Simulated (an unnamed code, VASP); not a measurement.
# PbO: VASP beside the unnamed code

```
Pb O
1.0
     3.98748    0.00000    0.00000
     0.00000    3.98748    0.00000
     0.00000    0.00000    5.07990
Pb O
2 2
Direct
  0.00000 0.50000 0.23316
  0.50000 0.00000 0.76684
  0.00000 0.00000 0.00000
  0.50000 0.50000 0.00000
```

Alike in both runs: functional PBEsol; k mesh 8 × 8 × 6; occupations gaussian, width 0.02 eV; no spin polarisation.

The unnamed code relaxed the structure, and its values are those at the end. VASP's run is a single point on that final structure, the one shown.

|  | VASP | unnamed code |
| --- | --- | --- |
| version | VASP 6.6.1 | unnamed code |
| potentials or method | VASP PAW PBE potentials, release 64 (Pb_d, O) | scalar-relativistic, plane waves, PAW |
| plane-wave cutoff (eV) | 600 | 420 |
| valence electrons in the cell | 40 | 40 |

|  | VASP | unnamed code | unnamed code less VASP |
| --- | --- | --- | --- |
| gap on the k mesh at the Fermi level (eV) | 1.24 | 1.23 | -0.006 |
| least direct gap on the mesh (eV) | 2.20 | 2.21 | +0.015 |
| pressure (GPa) | 0.1 | 0.0 | -0.07 |
| rms of the force components (eV/Å) | 0.017 | 0.000 | -0.0170 |

VASP's potentials were made for PBE, not for PBEsol.

Neither program's run includes spin-orbit coupling.

Run times:

|  | VASP | unnamed code |
| --- | --- | --- |
| wall time | not given | 35 s |
| run on | 1 core | 1 thread |
| processor | virtual AMD Turin | Intel Xeon 6975P-C (Granite Rapids) |
| launch command | `mpirun -np 1 vasp_std > vasp.out` | `dft run input.yaml --threads 1 --pin off --max-ram 3072MiB --backend cpu --events-out ev --progress --plain --runs-dir out` |

Each time is that of a single run on a host shared with other jobs, which can slow it. The unnamed code's time covers its whole relaxation, of 8 steps. The unnamed code was a development build.
